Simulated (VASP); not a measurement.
# CdF2 in VASP: a series of runs

The runs below take CdF2 through single point, with PBE, r2SCAN.

Everything below comes from runs of VASP 6.6.1. Logs are shortened: lines on timing, memory, paths and dates and some standing lists are left out, and cuts for length are marked.

**1. The cell of the first run**

Symmetry: I4/mmm, No. 139, tetragonal system. Conventional cell: a = 3.810 Å, b = 3.810 Å, c = 5.334 Å, α = 90.00°, β = 90.00°, γ = 90.00°. Within 3.1 Å of Cd (site symmetry 4/mmm) lie 8 F at 2.33 Å. Within 3.1 Å of F (site symmetry -4m2) lie 4 Cd at 2.33 Å and 6 F at 2.67 to 2.69 Å.

**2. Single point, PBE (uniaxial z strain -1.0%)**

INCAR

```
ALGO = Normal
EDIFF = 1E-7
ENCUT = 520
GGA = PE
ISIF = 2
ISMEAR = -1
LASPH = T
LCHARG = F
LREAL = F
LWAVE = F
NBANDS = 20
NELM = 100
PREC = Accurate
SIGMA = 0.02
```

KPOINTS

```
k-points
0
Gamma
  8 8 8
```

POSCAR

```
CdF2
1.0
    0.0000000000      2.6941776783      2.6672359015
    2.6941776783      0.0000000000      2.6672359015
    2.6941776783      2.6941776783      0.0000000000
Cd F
1 2
Direct
    0.0000000000      0.0000000000      0.0000000000
    0.2500000000      0.2500000000      0.2500000000
    0.7500000000      0.7500000000      0.7500000000
```

Potentials or basis: VASP PAW PBE potentials, release 64 (Cd, F).

Launch:

```
> cat potpaw_PBE.64/Cd/POTCAR potpaw_PBE.64/F/POTCAR > POTCAR
> mpirun -np 1 vasp_std > vasp.out
```

OUTCAR:

```text
EDIFF = 1E-7
   ENCUT = 520
   GGA = PE
   ISIF = 2
   ISMEAR = -1
   LASPH = T
   LREAL = F
   NELM = 100
   PREC = Accurate

 ion  position               nearest neighbor table
   1  0.000  0.000  0.000-   3 2.33   3 2.33   3 2.33   2 2.33   3 2.33   2 2.33   2 2.33   2 2.33

   2  0.250  0.250  0.250-   1 2.33   1 2.33   1 2.33   1 2.33
   3  0.750  0.750  0.750-   1 2.33   1 2.33   1 2.33   1 2.33

  LATTYP: Found a body centered tetragonal cell.
 ALAT       =     3.8101426121
 C/A-ratio  =     1.4000714267

  Lattice vectors:

 A1 = (   0.0000000000,  -2.6941776783,  -2.6672359015)
 A2 = (   0.0000000000,   2.6941776783,  -2.6672359015)
 A3 = (   2.6941776783,   0.0000000000,   2.6672359015)

Analysis of symmetry for initial positions (statically):
=====================================================================
 Subroutine PRICEL returns:
 Original cell was already a primitive cell.

 Routine SETGRP: Setting up the symmetry group for a
 body centered tetragonal supercell.

 Subroutine GETGRP returns: Found 16 space group operations
 (whereof 16 operations were pure point group operations)
 out of a pool of 16 trial point group operations.

The static configuration has the point symmetry D_4h.

Analysis of symmetry for dynamics (positions and initial velocities):
=====================================================================
 Subroutine PRICEL returns:
 Original cell was already a primitive cell.

 Routine SETGRP: Setting up the symmetry group for a
 body centered tetragonal supercell.

 Subroutine GETGRP returns: Found 16 space group operations
 (whereof 16 operations were pure point group operations)
 out of a pool of 16 trial point group operations.

The dynamic configuration has the point symmetry D_4h.

 Subroutine INISYM returns: Found 16 space group operations
 (whereof 16 operations are pure point group operations),
 and found     1 'primitive' translations

----------------------------------------------------------------------------------------

                                     Primitive cell

  volume of cell :      38.7208

  direct lattice vectors                    reciprocal lattice vectors
     0.000000000  2.694177678  2.667235901    -0.185585384  0.185585384  0.187459984
     2.694177678  0.000000000  2.667235901     0.185585384 -0.185585384  0.187459984
     2.694177678  2.694177678  0.000000000     0.185585384  0.185585384 -0.187459984

  length of vectors
     3.791139765  3.791139765  3.810142612     0.322529247  0.322529247  0.322529247

  position of ions in fractional coordinates (direct lattice)
     0.000000000  0.000000000  0.000000000
     0.250000000  0.250000000  0.250000000
     0.750000000  0.750000000  0.750000000

  ion indices of the primitive-cell ions
   primitive index   ion index
                 1           1
                 2           2
                 3           3

----------------------------------------------------------------------------------------

 KPOINTS: k-points

Automatic generation of k-mesh.
 Grid dimensions read from file:
 generate k-points for:    8    8    8

 Generating k-lattice:

  Cartesian coordinates                     Fractional coordinates (reciprocal lattice)
    -0.023198173  0.023198173  0.023432498     0.125000000  0.000000000  0.000000000
     0.023198173 -0.023198173  0.023432498     0.000000000  0.125000000  0.000000000
     0.023198173  0.023198173 -0.023432498     0.000000000  0.000000000  0.125000000

  Length of vectors
     0.040316156  0.040316156  0.040316156

  Shift w.r.t. Gamma in fractional coordinates (k-lattice)
     0.000000000  0.000000000  0.000000000

 Subroutine IBZKPT returns following result:
 ===========================================

 Found     59 irreducible k-points:

 Following reciprocal coordinates:
            Coordinates               Weight
  0.000000  0.000000  0.000000      1.000000
  0.125000  0.000000  0.000000      8.000000
  0.250000  0.000000  0.000000      8.000000
  0.375000  0.000000  0.000000      8.000000
  0.500000  0.000000  0.000000      4.000000
  0.125000  0.125000  0.000000      2.000000
[... 16 lines left out ...]
  0.250000  0.000000  0.125000     16.000000
  0.375000  0.000000  0.125000     16.000000
 [... further k-points ...]
   k-points           NKPTS =     59   k-points in BZ     NKDIM =     59   number of bands    NBANDS=     20
   number of dos      NEDOS =    301   number of ions     NIONS =      3
   total plane-waves  NPLWV =  21952
   dimension x,y,z NGX =    28 NGY =   28 NGZ =   28
   dimension x,y,z NGXF=    56 NGYF=   56 NGZF=   56
   ions per type =               1   2
   NGX,Y,Z   is equivalent  to a cutoff of  12.28, 12.28, 12.22 a.u.
   NGXF,Y,Z  is equivalent  to a cutoff of  24.56, 24.56, 24.43 a.u.
 SYSTEM =  unknown system
   PREC   = accura    normal or accurate (medium, high low for compatibility)
   ISTART =      0    job   : 0-new  1-cont  2-samecut
   ICHARG =      2    charge: 1-file 2-atom 10-const
   ISPIN  =      1    spin polarized calculation?
   LNONCOLLINEAR =      F non collinear calculations
   LSORBIT =      F    spin-orbit coupling
   LASPH  =      T    aspherical Exc in radial PAW
   ENCUT  =  520.0 eV  38.22 Ry    6.18 a.u.   7.05  7.05  7.08*2*pi/ulx,y,z
   NELM   =    100;   NELMIN=  2; NELMDL= -5     # of ELM steps
   EDIFF  = 0.1E-06   stopping-criterion for ELM
   LREAL  =      F    real-space projection
   EDIFFG = 0.1E-05   stopping-criterion for IOM
   NSW    =      0    number of steps for IOM
   IBRION =     -1    ionic relax: 0-MD 1-quasi-New 2-CG
   NFREE  =      0    steps in history (QN), initial steepest desc. (CG)
   ISIF   =      2    stress and relaxation
   ISYM   =      2    0-nonsym 1-usesym 2-fastsym
   POTIM  = 0.5000    time-step for ionic-motion
   TEBEG  =    0.0;   TEEND  =   0.0 temperature during run
   PSTRESS=    0.0 pullay stress
   NELECT =      26.0000    total number of electrons
   NUPDOWN=      -1.0000    fix difference up-down
   EMIN   =  10.00;   EMAX   =-10.00  energy-range for DOS
   EFERMI =   0.00;   METHOD = LEGACY
   ISMEAR =    -1;   SIGMA  =   0.02  broadening in eV -4-tet -1-fermi 0-gaus
   EFERMI_NEDOS =   21; number of points for ismear=-14 and -15
   IALGO  =     38    algorithm
   IMIX   =      4    mixing-type and parameters
     AMIX     =   0.40;   BMIX     =  1.00
     AMIX_MAG =   1.60;   BMIX_MAG =  1.00
  volume/ion in A,a.u.               =      12.91        87.10
  Fermi-wavevector in a.u.,A,eV,Ry     =   1.433567  2.709049 27.961527  2.055114
  Thomas-Fermi vector in A             =   2.553071
   LORBIT       =      0    0 simple, 1 ext, 2 COOP (PROOUT), +10 PAW based schemes
   GGA     = PE    functional components
   LHFCALC =     F    Hartree Fock is set to
   AEXX    =    0.0000 exact exchange contribution
   IVDW    =     0    specifies the selected vdW correction
   LEPSILON=     F    determine dielectric tensor
   LRPA    =     F    only Hartree local field effects (RPA)
 non-spin polarized calculation
  energy-cutoff  :      520.00
  volume of cell :       38.72
 maximum number of plane-waves:      1052
   NGX = 15   NGY = 15   NGZ = 15

 number of electron      25.9999997 magnetization

 Free energy of the ion-electron system (eV)
  ---------------------------------------------------
  ext. energy  EPLUGINS =         0.00000000
  ---------------------------------------------------
  free energy    TOTEN  =       -10.84136807 eV

  energy without entropy =      -10.84136807  energy(sigma->0) =      -10.84136807

 E-fermi :  -0.7770     XC(G=0): -10.4660

 val. band max:       -1.2309601529   @ k =  -0.2500   0.5000   0.2500
 cond. band min:       1.8659647232   @ k =   0.0000   0.0000   0.0000
 fundamental gap:      3.0969248762
 Fermi energy:        -0.7769501465

 k-point     1 :       0.0000    0.0000    0.0000
  band No.  band energies     occupation
      1     -22.0966      2.00000
      2     -20.9636      2.00000
      3      -6.8845      2.00000
      4      -6.8845      2.00000
      5      -6.8798      2.00000
      6      -5.6344      2.00000
[... 12 lines left out ...]
     19      18.6185      0.00000
     20      18.8494      0.00000

 k-point     2 :       0.1250    0.0000    0.0000
  band No.  band energies     occupation
      1     -22.0456      2.00000
      2     -21.0087      2.00000
      3      -6.8246      2.00000
      4      -6.8203      2.00000
      5      -6.7129      2.00000
      6      -5.6529      2.00000
[... 12 lines left out ...]
     19      18.2285      0.00000
     20      18.4436      0.00000

 k-point     3 :       0.2500    0.0000    0.0000
  band No.  band energies     occupation
      1     -21.9078      2.00000
      2     -21.1322      2.00000
      3      -6.6868      2.00000
      4      -6.6787      2.00000
      5      -6.2559      2.00000
      6      -5.6672      2.00000
[... 12 lines left out ...]
     19      17.7606      0.00000
     20      18.4516      0.00000

 k-point     4 :       0.3750    0.0000    0.0000
  band No.  band energies     occupation
      1     -21.7180      2.00000
      2     -21.3042      2.00000
      3      -6.5743      2.00000
      4      -6.5609      2.00000
      5      -5.6799      2.00000
      6      -5.6159      2.00000
[... 12 lines left out ...]
     19      17.2605      0.00000
     20      17.9660      0.00000

 k-point     5 :       0.5000    0.0000    0.0000
  band No.  band energies     occupation
      1     -21.5457      2.00000
      2     -21.4683      2.00000
      3      -6.5405      2.00000
      4      -6.5248      2.00000
      5      -5.5635      2.00000
      6      -5.5556      2.00000
[... 12 lines left out ...]
     19      17.0765      0.00000
     20      17.6093      0.00000
[... 353 lines left out ...]
      6      -5.5105      2.00000
[... 12 lines left out ...]
     19      18.3880      0.00000
     20      20.1944      0.00000

 k-point    22 :       0.1250    0.0000    0.1250
  band No.  band energies     occupation
      1     -22.0311      2.00000
      2     -21.0203      2.00000
      3      -6.7934      2.00000
      4      -6.7923      2.00000
      5      -6.6708      2.00000
      6      -5.7179      2.00000
[... 12 lines left out ...]
     19      18.4655      0.00000
     20      18.9445      0.00000

 k-point    23 :       0.2500    0.0000    0.1250
  band No.  band energies     occupation
      1     -21.9271      2.00000
      2     -21.1113      2.00000
      3      -6.6657      2.00000
      4      -6.6647      2.00000
      5      -6.3248      2.00000
      6      -5.8055      2.00000
[... 12 lines left out ...]
     19      18.6923      0.00000
     20      19.7059      0.00000

 k-point    24 :       0.3750    0.0000    0.1250
  band No.  band energies     occupation
      1     -21.7625      2.00000
      2     -21.2566      2.00000
      3      -6.5339      2.00000
      4      -6.5268      2.00000
      5      -5.8259      2.00000
      6      -5.7857      2.00000
[... 12 lines left out ...]
     19      18.1327      0.00000
     20      19.7467      0.00000

 [... further k-points ...]
[... 5 lines left out ...]
  --------------------------------------------------------------------------------------
  -------------------------------------------------------------------------------------
  Total        1.7083539      1.7083539      1.9723055      0.0000000     -0.0000000      0.0000000
  in kB       70.6878094     70.6878094     81.6095293      0.0000000     -0.0000000      0.0000000
  external PRESSURE =      74.3283827 kB  Pullay stress =       0.0000000 kB

 VOLUME and BASIS-vectors are now :
 -----------------------------------------------------------------------------
  energy-cutoff  :      520.00
  volume of cell :       38.72
      direct lattice vectors                 reciprocal lattice vectors
     0.000000000  2.694177678  2.667235901    -0.185585384  0.185585384  0.187459984
     2.694177678  0.000000000  2.667235901     0.185585384 -0.185585384  0.187459984
     2.694177678  2.694177678  0.000000000     0.185585384  0.185585384 -0.187459984

 POSITION                                       TOTAL-FORCE (eV/Angst)
 -----------------------------------------------------------------------------------
      0.00000      0.00000      0.00000         0.000000     -0.000000      0.000000
      1.34709      1.34709      1.33362        -0.000000      0.000000      0.000000
      4.04127      4.04127      4.00085        -0.000000     -0.000000     -0.000000
 -----------------------------------------------------------------------------------
    total drift:                                0.000000      0.000000      0.000000

  FREE ENERGIE OF THE ION-ELECTRON SYSTEM (eV)
  ---------------------------------------------------
  free  energy   TOTEN  =       -10.8413680726 eV

  energy  without entropy=      -10.8413680726  energy(sigma->0) =      -10.84136807
```

It took 18 s on 1 thread of AMD EPYC 9R45 (Zen 5), shared host; peak memory 0.15 GiB.

Results:

```yaml
Free_energy: -10.8414 eV
Pressure: 7.4 GPa
Band_gap_on_the_k_mesh: 3.10 eV (least direct gap 3.58 eV)
```

Stress tensor (GPa, compression positive):
```
7.07 0.00 0.00
0.00 7.07 0.00
0.00 0.00 8.16
```

Caveat: the cell differs from its parent crystal (uniaxial z strain -1.0%); the cell stands under pressure. A k mesh can miss the band edges.

**3. Single point, PBE (uniaxial x strain +2.5%)**

INCAR

```
  PREC = Accurate
  ENCUT = 520
  EDIFF = 1E-7
  ISMEAR = -1
  SIGMA = 0.02
  LREAL = F
  LASPH = T
  NELM = 80
  ALGO = Normal
  ISIF = 2
  LWAVE = F
  LCHARG = F
  GGA = PE
  NBANDS = 20
```

KPOINTS

```
regular mesh
0
Gamma
  8 8 8
```

POSCAR

```
CdF2
1.0
    0.0000000000      2.6941776783      2.6941776783
    2.7615321202      0.0000000000      2.6941776783
    2.7615321202      2.6941776783      0.0000000000
Cd F
1 2
Direct
    0.0000000000      0.0000000000      0.0000000000
    0.2500000000      0.2500000000      0.2500000000
    0.7500000000      0.7500000000      0.7500000000
```

Potentials or basis: VASP PAW PBE potentials, release 64 (Cd, F).

Launch:

```
> cat potpaw_PBE.64/Cd/POTCAR potpaw_PBE.64/F/POTCAR > POTCAR
> mpirun -np 1 vasp_std > vasp.out
```

Wall time 20 s (1 thread of AMD EPYC 9R45 (Zen 5), shared host); peak memory 0.16 GiB.

The run converged. Its results:

```yaml
Free_energy: -10.8850 eV
Pressure: 3.3 GPa
Band_gap_on_the_k_mesh: 2.95 eV (least direct gap 3.46 eV)
```

Stress tensor (GPa, compression positive):
```
1.54 0.00 0.00
0.00 4.15 0.00
0.00 0.00 4.15
```

Levels at points of the mesh, in eV from the valence-band top:
```tsv
k point	band 9	band 10	band 11	band 12	band 13	band 14	band 15	band 16	band 17	band 18
(0.00, 0.00, 0.00)	-0.86	-0.86	-0.58	-0.58	-0.51	2.95	12.54	12.54	12.61	17.39
(0.50, 0.00, 0.00)	-2.19	-1.80	-1.74	-0.44	-0.43	6.96	9.04	14.17	14.34	17.85
(0.50, 0.50, 0.00)	-2.90	-2.83	-0.42	-0.16	-0.08	7.76	9.46	11.85	13.85	14.14
(0.00, 0.50, 0.50)	-2.82	-2.82	-0.56	-0.09	-0.09	7.79	9.54	11.86	14.11	14.11
```

Caveat: the cell differs from its parent crystal (uniaxial x strain +2.5%); the cell stands under pressure. A k mesh can miss the band edges.

**4. Single point, PBE (epitaxial 111 strain +0.5%)**

INCAR

```
ALGO = Normal
EDIFF = 1E-6
ENCUT = 520
GGA = PE
ISIF = 2
ISMEAR = -1
LASPH = T
LCHARG = F
LREAL = F
LWAVE = F
NBANDS = 20
NELM = 60
PREC = Accurate
SIGMA = 0.02
```

KPOINTS

```
k-points
0
Gamma
  8 8 8
```

POSCAR

```
CdF2
1.0
   -0.0204487889      2.6871997778      2.6871997778
    2.6871997778     -0.0204487889      2.6871997778
    2.6871997778      2.6871997778     -0.0204487889
Cd F
1 2
Direct
    0.0000000000      0.0000000000      0.0000000000
    0.2503133687      0.2503133687      0.2503133687
    0.7496866313      0.7496866313      0.7496866313
```

Launch:

```
> cat potpaw_PBE.64/Cd/POTCAR potpaw_PBE.64/F/POTCAR > POTCAR
> mpirun -np 1 vasp_std > vasp.out
```

Run time: 19 s. Hardware: 1 thread of AMD EPYC 9R45 (Zen 5), shared host; peak memory 0.15 GiB.

Results (log left out):

```yaml
Free_energy: -10.8646 eV
Pressure: 5.8 GPa
Largest_force: 0.017 eV/Å
Band_gap_on_the_k_mesh: 3.06 eV (least direct gap 3.53 eV)
```

Forces in eV/Å, atoms in the order of the input:
```
Cd   0.000  0.000  0.000
F    0.010  0.010  0.010
F   -0.010 -0.010 -0.010
```

Stress tensor (GPa, compression positive):
```
5.75 0.21 0.21
0.21 5.75 0.21
0.21 0.21 5.75
```

Levels at points of the mesh, in eV from the valence-band top:
| k point | band 10 | band 11 | band 12 | band 13 | band 14 | band 15 | band 16 | band 17 |
| --- | --- | --- | --- | --- | --- | --- | --- | --- |
| (0.00, 0.00, 0.00) | -0.95 | -0.52 | -0.52 | -0.47 | 3.06 | 12.62 | 12.62 | 12.83 |
| (0.50, 0.00, 0.00) | -1.82 | -1.82 | -0.40 | -0.38 | 7.13 | 9.13 | 14.43 | 14.55 |
| (0.50, 0.50, 0.00) | -2.92 | -0.49 | -0.10 | -0.08 | 7.97 | 9.63 | 11.92 | 14.18 |
| (0.50, 0.50, 0.50) | -1.83 | -1.83 | -0.42 | -0.42 | 7.19 | 9.20 | 14.41 | 14.41 |

Caveat: the cell differs from its parent crystal (epitaxial 111 strain +0.5%); the cell stands under pressure. A k mesh can miss the band edges.

[end of part 1 of 2]
